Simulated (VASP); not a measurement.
# SiC (Imm2) in VASP: relaxation of the atoms with r2SCAN

Aim: the relaxation of the atoms of SiC with r2SCAN.

Everything below comes from runs of VASP 6.6.1. Logs are shortened: lines on timing, memory, paths and dates and some standing lists are left out, and cuts for length are marked.

**1. The cell of the first run**

It takes space group Imm2 (No. 44, orthorhombic). Conventional cell: a = 3.100 Å, b = 3.111 Å, c = 4.400 Å, α = 90.00°, β = 90.00°, γ = 90.00°. Si (site symmetry mm2) has 4 C at 1.90 Å within 2.5 Å. C (site symmetry mm2) has 4 Si at 1.90 Å within 2.5 Å.

**2. Relaxation of the atoms, r2SCAN (strained cell)**

Input file POSCAR:

```
SiC
1.0
   -0.0041927910      2.1958958359      2.2000886268
    2.1958958359     -0.0041927910      2.2000886268
    2.1917030449      2.1917030449      0.0000000000
Si C
1 1
Direct
   -0.0006526652     -0.0006526652      0.0006526652
    0.2506526652      0.2506526652      0.2493473348
```

Input file INCAR.step1:

```
  ALGO = Normal
  EDIFF = 1E-5
  EDIFFG = -0.01
  ENCUT = 580
  GGA = PE
  GGA_COMPAT = False
  IBRION = 2
  ISMEAR = 0
  LASPH = True
  LCHARG = False
  LREAL = False
  LWAVE = True
  NELM = 120
  NELMIN = 4
  NSW = 100
  PREC = Accurate
  SIGMA = 0.02
```

Input file INCAR.step2:

```
  ALGO = Normal
  EDIFF = 1E-7
  EDIFFG = -0.002
  ENCUT = 580
  GGA_COMPAT = False
  IBRION = 2
  ISIF = 2
  ISMEAR = 0
  ISTART = 1
  LASPH = True
  LCHARG = False
  LMIXTAU = True
  LREAL = False
  LWAVE = False
  METAGGA = R2SCAN
  NELM = 120
  NELMIN = 4
  NSW = 60
  PREC = Accurate
  SIGMA = 0.02
```

Input file KPOINTS:

```
k-points
0
Gamma
  10 10 10
```

Potentials or basis: VASP PAW PBE potentials, release 64 (Si, C).

Command:

```bash
cat potpaw_PBE.64/Si/POTCAR potpaw_PBE.64/C/POTCAR > POTCAR
cp INCAR.step1 INCAR
mpirun -np 1 vasp_std > vasp.out
cp INCAR.step2 INCAR
mpirun -np 1 vasp_std > vasp.out
```

OUTCAR:

```text
EDIFF = 1E-7
   EDIFFG = -0.002
   ENCUT = 580
   IBRION = 2
   ISIF = 2
   ISMEAR = 0
   ISTART = 1
   LASPH = True
   LREAL = False
   METAGGA = R2SCAN
   NELM = 120
   NELMIN = 4
   NSW = 60
   PREC = Accurate

 ion  position               nearest neighbor table
   1  0.999  0.999  0.001-   2 1.90   2 1.90   2 1.90   2 1.90
   2  0.251  0.251  0.249-   1 1.90   1 1.90   1 1.90   1 1.90

  LATTYP: Found a body centered orthorhombic cell.
 ALAT       =     3.0995361708
 B/A-ratio  =     1.0038260576
 C/A-ratio  =     1.4196244248

  Lattice vectors:

 A1 = (   0.0041927910,  -2.1958958359,  -2.2000886268)
 A2 = (  -0.0041927910,   2.1958958359,  -2.2000886268)
 A3 = (   2.1958958359,  -0.0041927910,   2.2000886268)

Analysis of symmetry for initial positions (statically):
=====================================================================
 Subroutine PRICEL returns:
 Original cell was already a primitive cell.

 Routine SETGRP: Setting up the symmetry group for a
 body centered orthorhombic supercell.

 Subroutine GETGRP returns: Found  4 space group operations
 (whereof  4 operations were pure point group operations)
 out of a pool of  8 trial point group operations.

The static configuration has the point symmetry C_2v.

Analysis of symmetry for dynamics (positions and initial velocities):
=====================================================================
 Subroutine PRICEL returns:
 Original cell was already a primitive cell.

 Routine SETGRP: Setting up the symmetry group for a
 body centered orthorhombic supercell.

 Subroutine GETGRP returns: Found  4 space group operations
 (whereof  4 operations were pure point group operations)
 out of a pool of  8 trial point group operations.

The dynamic configuration has the point symmetry C_2v.

 Subroutine INISYM returns: Found  4 space group operations
 (whereof  4 operations are pure point group operations),
 and found     1 'primitive' translations

----------------------------------------------------------------------------------------

                                     Primitive cell

  volume of cell :      21.2174

  direct lattice vectors                    reciprocal lattice vectors
[... 99 lines left out ...]
   NUPDOWN=      -1.0000    fix difference up-down
   EMIN   =  10.00;   EMAX   =-10.00  energy-range for DOS
   EFERMI =   0.00;   METHOD = LEGACY
   ISMEAR =     0;   SIGMA  =   0.02  broadening in eV -4-tet -1-fermi 0-gaus
   EFERMI_NEDOS =   21; number of points for ismear=-14 and -15
   IALGO  =     38    algorithm
   IMIX   =      4    mixing-type and parameters
     AMIX     =   0.40;   BMIX     =  1.00
     AMIX_MAG =   1.60;   BMIX_MAG =  1.00
  volume/ion in A,a.u.               =      10.61        71.59
  Fermi-wavevector in a.u.,A,eV,Ry     =   1.182699  2.234977 19.031508  1.398776
  Thomas-Fermi vector in A             =   2.318948
   LORBIT       =      0    0 simple, 1 ext, 2 COOP (PROOUT), +10 PAW based schemes
   METAGGA = R2SCAN    functional components
   LHFCALC =     F    Hartree Fock is set to
   AEXX    =    0.0000 exact exchange contribution
   IVDW    =     0    specifies the selected vdW correction
   LEPSILON=     F    determine dielectric tensor
   LRPA    =     F    only Hartree local field effects (RPA)
 conjugate gradient relaxation of ions
 non-spin polarized calculation
 Gauss-broadening in eV      SIGMA  =   0.02
  energy-cutoff  :      580.00
  volume of cell :       21.22
 maximum number of plane-waves:       692
   NGX = 13   NGY = 13   NGZ = 13

--------------------------------------- Ionic step        1  -------------------------------------------

 number of electron       8.0000001 magnetization

 Free energy of the ion-electron system (eV)
  ---------------------------------------------------
  ext. energy  EPLUGINS =         0.00000000
  ---------------------------------------------------
  free energy    TOTEN  =       -19.31734143 eV

  energy without entropy =      -19.31734143  energy(sigma->0) =      -19.31734143

------------------------ aborting loop because EDIFF is reached ----------------------------------------

  FORCE on cell =-STRESS in cart. coord.  units (eV):
  Direction    XX          YY          ZZ          XY          YZ          ZX
  --------------------------------------------------------------------------------------
  -------------------------------------------------------------------------------------
  Total       -0.7641903     -0.7641903     -0.8359451      0.0990836      0.0000000      0.0000000
  in kB      -57.7058787    -57.7058787    -63.1242564      7.4820477      0.0000000      0.0000000
  external PRESSURE =     -59.5120046 kB  Pullay stress =       0.0000000 kB
[... 59 lines left out ...]
--------------------------------------- Ionic step        3  -------------------------------------------

 number of electron       8.0000001 magnetization

 Free energy of the ion-electron system (eV)
  ---------------------------------------------------
  ext. energy  EPLUGINS =         0.00000000
  ---------------------------------------------------
  free energy    TOTEN  =       -19.31752663 eV

  energy without entropy =      -19.31752663  energy(sigma->0) =      -19.31752663

 E-fermi :   7.8267     XC(G=0): -11.8223

 val. band max:        7.7259060326   @ k =   0.0000   0.0000   0.0000
 cond. band min:       9.4393476887   @ k =   0.5000  -0.0000   0.5000
 fundamental gap:      1.7134416561
 Fermi energy:         7.8267108058

 k-point     1 :       0.0000    0.0000    0.0000
  band No.  band energies     occupation
      1      -8.2770      2.00000
      2       7.6920      2.00000
      3       7.6953      2.00000
      4       7.7259      2.00000
      5      14.2197      0.00000
      6      15.3249      0.00000
      7      15.3762      0.00000
      8      15.4088      0.00000
[... 243 lines left out ...]
 k-point    24 :       0.4000    0.3000    0.0000
  band No.  band energies     occupation
      1      -5.1184      2.00000
      2       1.8810      2.00000
      3       4.4675      2.00000
      4       5.0413      2.00000
      5      10.9918      0.00000
      6      13.7559      0.00000
      7      19.9091      0.00000
      8      20.2684      0.00000

 [... further k-points ...]

------------------------ aborting loop because EDIFF is reached ----------------------------------------

  FORCE on cell =-STRESS in cart. coord.  units (eV):
  Direction    XX          YY          ZZ          XY          YZ          ZX
  --------------------------------------------------------------------------------------
  -------------------------------------------------------------------------------------
  Total       -0.7641928     -0.7641928     -0.8353650      0.1265257      0.0000000      0.0000000
  in kB      -57.7060628    -57.7060628    -63.0804531      9.5542645      0.0000000      0.0000000
  external PRESSURE =     -59.4975262 kB  Pullay stress =       0.0000000 kB
[... 17 lines left out ...]
  FREE ENERGIE OF THE ION-ELECTRON SYSTEM (eV)
  ---------------------------------------------------
  free  energy   TOTEN  =       -19.3175266269 eV

  energy  without entropy=      -19.3175266269  energy(sigma->0) =      -19.31752663

 reached required accuracy - stopping structural energy minimisation
```

OSZICAR.step1:

```text
N       E                     dE             d eps       ncg     rms          rms(c)
DAV:   1     0.525190687946E+01    0.52519E+01   -0.43154E+03  2872   0.920E+02
DAV:   2    -0.164837493088E+02   -0.21736E+02   -0.20699E+02  4072   0.110E+02
[... 15 lines left out ...]
   2 F= -.15059829E+02 E0= -.15059829E+02  d E =-.718302E-04
       N       E                     dE             d eps       ncg     rms          rms(c)
DAV:   1    -0.150599280291E+02   -0.99199E-04   -0.77427E-03  2752   0.802E-01    0.218E-02
DAV:   2    -0.150599257350E+02    0.22941E-05   -0.76750E-05  4408   0.855E-02    0.108E-02
DAV:   3    -0.150599226497E+02    0.30852E-05   -0.13686E-05  2032   0.301E-02    0.155E-03
DAV:   4    -0.150599227370E+02   -0.87321E-07   -0.11723E-06  1480   0.104E-02
   3 F= -.15059923E+02 E0= -.15059923E+02  d E =-.165455E-03
```

It took 4.3 min on 1 thread of Intel Xeon 8259CL, shared host; peak memory 0.17 GiB.

Results:

| Property | Result |
| --- | --- |
| Free energy | -19.3175 eV |
| Energy gained by relaxing | 0.1 meV/atom |
| Ionic steps | 3 |
| Pressure after relaxing | -5.9 GPa |
| Band gap on the k mesh | 1.71 eV (least direct gap 4.99 eV) |

Step by step:
| step | energy change (eV) | largest force (eV/Å) | pressure (GPa) |
| --- | --- | --- | --- |
| 1 | 0.0000 | 0.0829 | -5.95 |
| 2 | -0.0001 | 0.0655 | -5.94 |
| 3 | -0.0002 | 0.0000 | -5.95 |

Final structure:
```cif
data_structure
_symmetry_space_group_name_H-M 'P 1'
_symmetry_Int_Tables_number 1
_cell_length_a 3.1084
_cell_length_b 3.1084
_cell_length_c 3.0995
_cell_angle_alpha 60.095
_cell_angle_beta 60.095
_cell_angle_gamma 60.063
_cell_volume 21.22
loop_
_atom_site_label
_atom_site_type_symbol
_atom_site_fract_x
_atom_site_fract_y
_atom_site_fract_z
_atom_site_occupancy
Si1 Si 0.99986 0.99986 0.00014 1
C1 C 0.25014 0.25014 0.24986 1
```

Caveat: the cell differs from its parent crystal (strained cell); the PAW data sets were made with another functional, which shifts forces and pressure a little. A k mesh can miss the band edges.
